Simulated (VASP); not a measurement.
# La (I4_1/amd) in VASP: relaxation of cell and atoms with PBEsol

Aim: the relaxation of cell and atoms of La with PBEsol.

Program: VASP 6.6.1. These are calculated values, not measurements. Logs are shortened: lines on timing, memory, paths and dates and some standing lists are left out, and cuts for length are marked.

### 1 The cell of the first run

The structure is tetragonal, space group I4_1/amd (No. 141). The conventional cell has a = 5.034 Å, b = 5.034 Å, c = 2.769 Å, α = 90.00°, β = 90.00°, γ = 90.00°. La (site symmetry -4m2) has 10 La at 2.61 to 3.26 Å within 3.4 Å.

### 2 Relaxation of cell and atoms, PBEsol, target pressure 75 GPa, at which the enthalpy is minimised

Input file INCAR:

```
SYSTEM = La
PREC = Accurate ; ENCUT = 600
EDIFF = 1E-6 ; ISMEAR = -1
SIGMA = 0.1 ; LREAL = .False.
LASPH = .True. ; NELM = 80
ALGO = Normal ; ISIF = 3
LWAVE = .False. ; LCHARG = .False.
GGA = PS ; IBRION = 2
NSW = 60 ; EDIFFG = -0.005
PSTRESS = 750.0
```

Input file KPOINTS:

```
regular mesh
0
Gamma
  16 16 16
  0 0 0
```

Input file POSCAR:

```
La
1.0
   -2.5170554444      2.5170554444      1.3843804944
    2.5170554444     -2.5170554444      1.3843804944
    2.5170554444      2.5170554444     -1.3843804944
La
2
Direct
   -0.3750000000     -0.1250000000     -0.2500000000
    0.3750000000      0.1250000000      0.2500000000
```

Potentials or basis: VASP PAW PBE potentials, release 64 (La).

Started as:

```sh
cat potpaw_PBE.64/La/POTCAR > POTCAR
mpirun -np 1 vasp_std > vasp.out
```

OUTCAR:

```text
SYSTEM = La
   PREC = Accurate
   ENCUT = 600
   EDIFF = 1E-6
   ISMEAR = -1
   LREAL = .False.
   LASPH = .True.
   NELM = 80
   ISIF = 3
   GGA = PS
   IBRION = 2
   NSW = 60
   EDIFFG = -0.005
   PSTRESS = 750.0

 ion  position               nearest neighbor table
   1  0.625  0.875  0.750-   2 2.61   2 2.61   2 2.61   2 2.61   2 3.26   2 3.26   2 3.26   2 3.26

   2  0.375  0.125  0.250-   1 2.61   1 2.61   1 2.61   1 2.61   1 3.26   1 3.26   1 3.26   1 3.26

  LATTYP: Found a body centered tetragonal cell.
 ALAT       =     5.0341108888
 C/A-ratio  =     0.5500000000

  Lattice vectors:

 A1 = (  -2.5170554444,   2.5170554444,   1.3843804944)
 A2 = (   2.5170554444,  -2.5170554444,   1.3843804944)
 A3 = (   2.5170554444,   2.5170554444,  -1.3843804944)

Analysis of symmetry for initial positions (statically):
=====================================================================
 Subroutine PRICEL returns:
 Original cell was already a primitive cell.

 Routine SETGRP: Setting up the symmetry group for a
 body centered tetragonal supercell.

 Subroutine GETGRP returns: Found 16 space group operations
 (whereof  4 operations were pure point group operations)
 out of a pool of 16 trial point group operations.

The static configuration has the point symmetry C_2h.
 The point group associated with its full space group is D_4h.

Analysis of symmetry for dynamics (positions and initial velocities):
=====================================================================
 Subroutine PRICEL returns:
 Original cell was already a primitive cell.

 Routine SETGRP: Setting up the symmetry group for a
 body centered tetragonal supercell.

 Subroutine GETGRP returns: Found 16 space group operations
 (whereof  4 operations were pure point group operations)
 out of a pool of 16 trial point group operations.

The dynamic configuration has the point symmetry C_2h.
 The point group associated with its full space group is D_4h.

 Subroutine INISYM returns: Found 16 space group operations
 (whereof  4 operations are pure point group operations),
 and found     1 'primitive' translations

----------------------------------------------------------------------------------------

                                     Primitive cell

  volume of cell :      35.0833

  direct lattice vectors                    reciprocal lattice vectors
    -2.517055444  2.517055444  1.384380494     0.000000000  0.198644810  0.361172381
[... 115 lines left out ...]
   LEPSILON=     F    determine dielectric tensor
   LRPA    =     F    only Hartree local field effects (RPA)
 conjugate gradient relaxation of ions
 non-spin polarized calculation
  energy-cutoff  :      600.00
  volume of cell :       35.08
 maximum number of plane-waves:      1197
   NGX = 15   NGY = 15   NGZ = 15

--------------------------------------- Ionic step        1  -------------------------------------------

 number of electron      22.0000000 magnetization

 Free energy of the ion-electron system (eV)
  ---------------------------------------------------
  ext. energy  EPLUGINS =         0.00000000
  ---------------------------------------------------
  free energy    TOTEN  =        -5.95317805 eV

  energy without entropy =       -5.89420883  energy(sigma->0) =       -5.92369344

------------------------ aborting loop because EDIFF is reached ----------------------------------------

  FORCE on cell =-STRESS in cart. coord.  units (eV):
  Direction    XX          YY          ZZ          XY          YZ          ZX
  --------------------------------------------------------------------------------------
  -------------------------------------------------------------------------------------
  Total       17.9523565     17.9523565     19.4899401      0.0000000     -0.0000000     -0.0000000
  in kB      819.8436139    819.8436139    890.0615892      0.0000000     -0.0000000     -0.0000000
  external PRESSURE =      93.2496057 kB  Pullay stress =     750.0000000 kB
[... 97 lines left out ...]
  energy  without entropy=       -6.4552828177  energy(sigma->0) =       -6.48556375

  enthalpy is  TOTEN    =        10.4359342905 eV   P V=       16.9517789785

[... ionic steps 4 to 10 ...]

--------------------------------------- Ionic step       11  -------------------------------------------

 number of electron      22.0000001 magnetization

------------------------ aborting loop because EDIFF is reached ----------------------------------------
[... 71 lines left out ...]
--------------------------------------- Ionic step       13  -------------------------------------------

 number of electron      22.0000001 magnetization

 Free energy of the ion-electron system (eV)
  ---------------------------------------------------
  ext. energy  EPLUGINS =         0.00000000
  ---------------------------------------------------
  free energy    TOTEN  =        -6.49164109 eV

  energy without entropy =       -6.43207886  energy(sigma->0) =       -6.46185997

 E-fermi :  17.0390     XC(G=0): -12.9772

 val. band max:       17.0372313758   @ k =   0.2500  -0.0000   0.0000
 cond. band min:      17.0487419190   @ k =  -0.1875   0.4375   0.1250
 fundamental gap:      0.0115105432
 Fermi energy:        17.0390494307

 k-point     1 :       0.0000    0.0000    0.0000
  band No.  band energies     occupation
      1     -17.4153      2.00000
      2     -13.2026      2.00000
      3      -2.2289      2.00000
      4      -2.2289      2.00000
      5       3.7561      2.00000
      6       3.9005      2.00000
      7       4.4822      2.00000
      8       4.4822      2.00000
      9      11.1206      2.00000
     10      15.6996      2.00000
     11      16.1172      1.99980
     12      16.2055      1.99952
     13      17.5342      0.01405
     14      18.1811      0.00002
[... 401 lines left out ...]
      2     -13.2601      2.00000
      3      -2.1912      2.00000
      4      -2.1758      2.00000
      5       3.6169      2.00000
      6       3.9010      2.00000
      7       4.3754      2.00000
      8       4.5156      2.00000
      9      11.2323      2.00000
     10      15.7927      1.99999
     11      16.1113      1.99981
     12      16.1565      1.99971
     13      17.5534      0.01161
     14      18.2517      0.00001
     15      18.2698      0.00001

 [... further k-points ...]

------------------------ aborting loop because EDIFF is reached ----------------------------------------

  FORCE on cell =-STRESS in cart. coord.  units (eV):
  Direction    XX          YY          ZZ          XY          YZ          ZX
  --------------------------------------------------------------------------------------
  -------------------------------------------------------------------------------------
  Total       16.9259692     16.9259692     16.9150268     -0.0000000      0.0000000      0.0000000
  in kB      750.3236483    750.3236483    749.8385758     -0.0000000      0.0000000      0.0000000
  external PRESSURE =       0.1619574 kB  Pullay stress =     750.0000000 kB
[... 21 lines left out ...]
  energy  without entropy=       -6.4320788553  energy(sigma->0) =       -6.46185997

  enthalpy is  TOTEN    =        10.4270271402 eV   P V=       16.9186682325

 reached required accuracy - stopping structural energy minimisation
```

It took 11 min on 1 thread of Intel Xeon 6975P-C (Granite Rapids), shared host; peak memory 0.39 GiB.

What came out:

* Free energy: -6.4916 eV
* Relaxed volume: 18.07 Å³/atom
* Relaxed cell: a = 3.838 Å, b = 3.838 Å, c = 3.838 Å, α = 97.89°, β = 97.89°, γ = 136.50°
* Space group after relaxing (to 0.1 Å): I4_1/amd (No. 141)
* Energy change on relaxing (the run minimises the enthalpy): -269.2 meV/atom
* Ionic steps: 13
* Pressure after relaxing: 75.0 GPa
* Band gap on the k mesh: zero (bands 11 and 12 overlap by 3.33 eV)

Step by step:
```
step  energy change (eV)  largest force (eV/Å)  pressure (GPa)  volume (Å³)
   1              0.0000                0.0000           84.32        35.08
   2             -2.1264                0.0000           44.16        40.51
   3             -0.5627                0.0000           73.36        36.21
   4             -0.5340                0.0000           73.92        36.15
   5             -0.5154                0.0000           76.35        36.11
   6             -0.5324                0.0000           75.13        36.13
   7             -0.5326                0.0000           75.11        36.13
   8             -0.5553                0.0000           74.65        36.18
   9             -0.5392                0.0000           74.96        36.14
  10             -0.5386                0.0000           75.00        36.14
  11             -0.5390                0.0000           74.97        36.14
  12             -0.5381                0.0000           75.03        36.14
  13             -0.5385                0.0000           75.02        36.14
```

Final structure:
```
La
1.0
    -2.52056    2.52056    1.42220
     2.52056   -2.52056    1.42220
     2.52056    2.52056   -1.42220
La
2
Direct
  0.62500 0.87500 0.75000
  0.37500 0.12500 0.25000
```

Caveat: the cell is relaxed towards a set pressure, so the run minimises the enthalpy, not the energy; the PAW data sets were made with another functional, which shifts forces and pressure a little; spin-orbit coupling is left out, which moves the levels of the heavy elements.
